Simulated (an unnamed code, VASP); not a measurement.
## Two plane-wave programs on Zr5N

File INCAR:

```
SYSTEM = Zr5N
PREC = Accurate ; ENCUT = 600
EDIFF = 1E-6 ; ISMEAR = 0
SIGMA = 0.1 ; LREAL = .False.
LASPH = .True. ; NELM = 80
ALGO = Normal ; ISIF = 3
LWAVE = .False. ; LCHARG = .False.
GGA = PE ; IBRION = 2
NSW = 90 ; EDIFFG = -0.04
```

File KPOINTS:

```
Automatic mesh
0
Gamma
  6 6 4
  0 0 0
```

The input POSCAR:

```
Zr5N
1.0
    1.6911312746     -5.5834010519      0.0000000000
    1.6911312746      5.5834010519      0.0000000000
    0.0000000000      0.0000000000      7.2744750848
Zr N
5 1
Direct
    0.8678550980      0.1321449020      0.2118390714
    0.1321449020      0.8678550980      0.2118390714
    0.1321449020      0.8678550980      0.7881609286
    0.8678550980      0.1321449020      0.7881609286
    0.5000000000      0.5000000000      0.5000000000
    0.0000000000      0.0000000000      0.0000000000
```

Input for the unnamed code:

```yaml
crystal:
  lattice:
    - [1.6911312746, -5.5834010519, 0.0]
    - [1.6911312746, 5.5834010519, 0.0]
    - [0.0, 0.0, 7.2744750848]
  atoms:
    - { symbol: Zr, position: [0.867855098, 0.132144902, 0.2118390714] }
    - { symbol: Zr, position: [0.132144902, 0.867855098, 0.2118390714] }
    - { symbol: Zr, position: [0.132144902, 0.867855098, 0.7881609286] }
    - { symbol: Zr, position: [0.867855098, 0.132144902, 0.7881609286] }
    - { symbol: Zr, position: [0.5, 0.5, 0.5] }
    - { symbol: "N", position: [0.0, 0.0, 0.0] }
basis:
  ecutwfc: 420
kpoints:
  mp_grid: { grid: [6, 6, 4] }
hamiltonian:
  xc: pbe
scf:
  occupations: { method: gaussian, width: 0.1 }
  lower_state_search: "off"
output:
  forces: true
  stress: true
  eigenvalues: true
relax:
  adjacent_minimum: "off"
  f_tol: 0.04
  max_steps: 70
  cell: { stress_tol: 0.4 }
```

Alike in both runs: task relaxation of cell and atoms; functional PBE; k mesh 6 × 6 × 4; occupations gaussian, width 0.1 eV; no spin polarisation.

|  | VASP | unnamed code |
| --- | --- | --- |
| version | VASP 6.6.1 | unnamed code |
| potentials or method | VASP PAW PBE potentials, release 64 (Zr_sv, N) | scalar-relativistic, plane waves, PAW |
| plane-wave cutoff (eV) | 600 | 420 |
| valence electrons in the cell | 65 | 65 |

```csv
,VASP,unnamed code,unnamed code less VASP
"gap on the k mesh at the Fermi level, each at its own relaxed structure (eV)",none,none,-
relaxed volume (Å³/atom),22.73,22.75,+0.020
relaxed length of the cell vector where the two differ most in proportion (Å),5.882,5.867,-0.0152
```

A gap of «none» marks a metal or a gap that the smearing closes.

Run times:

|  | unnamed code | VASP |
| --- | --- | --- |
| wall time | 39 s | not given |
| run on | 1 thread | 1 core |
| processor | Intel Xeon Platinum 8375C (Ice Lake) | AMD EPYC 9R45 (Zen 5) |
| launch command | `dft run input.yaml --threads 1 --pin off --max-ram 2560MiB --backend cpu --events-out ev --progress --plain --runs-dir out` | `mpirun -np 1 vasp_std > vasp.out` |

Each time is that of a single run on a host shared with other jobs, which can slow it. The unnamed code's time covers its whole relaxation, of 4 steps. The unnamed code was a development build. These times show the scale of the cost.
